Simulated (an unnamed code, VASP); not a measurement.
# One calculation of LiH4BrO2, two programs

```
CELL_PARAMETERS angstrom
5.36985 0.00000 0.00000
2.68080 5.90076 0.00000
0.89834 2.75106 5.80935
ATOMIC_POSITIONS crystal
Li 0.30640 0.38535 0.48033
Li 0.69360 0.61465 0.51967
H 0.03122 0.86180 0.27785
H 0.96878 0.13820 0.72215
H 0.79651 0.34662 0.28165
H 0.20349 0.65338 0.71835
H 0.58486 0.61532 0.13142
H 0.41514 0.38468 0.86858
H 0.92654 0.76563 0.13429
H 0.07346 0.23437 0.86571
Br 0.24927 0.12358 0.22848
Br 0.75073 0.87642 0.77152
O 0.98427 0.72131 0.29385
O 0.01573 0.27869 0.70615
O 0.61682 0.47803 0.29001
O 0.38318 0.52197 0.70999
```

Change from the starting cell: volume scaled by 1.04.

Alike in both runs: task electric field gradients; functional PBE; k mesh 5 × 4 × 4; occupations fermi-dirac, width 0.02 eV; no spin polarisation.

```csv
,VASP,unnamed code
version,VASP 6.6.1,unnamed code
potentials or method,"VASP PAW PBE potentials, release 64 (Li_sv, H, Br, O)","plane-wave PAW, scalar-relativistic"
plane-wave cutoff (eV),520,420
valence electrons in the cell,52,52
```

```csv
,VASP,unnamed code,unnamed code less VASP
gap on the k mesh at the Fermi level (eV),4.36,4.36,+0.001
rms of the force components (eV/Å),0.234,0.267,+0.0337
size of Vzz on the site where it differs most (V/Å²),140.9,145.8,+4.89
```

Atom by atom the forces differ by 0.037 eV/Å (rms over components).

Noted on VASP's run: the cutoff is under 1.25 times that of the potentials, so the pressure is a little rough.

How long it took:

- unnamed code: 14 s of wall time on 1 thread of an Intel Xeon Platinum 8488C (Sapphire Rapids), started by `dft run input.yaml --threads 1 --pin off --max-ram 3072MiB --backend cpu --events-out ev --progress --plain --runs-dir out`.

Each time is that of a single run on a shared host, so it is rough. A time includes anything else that the run computed. The unnamed code was a development build.
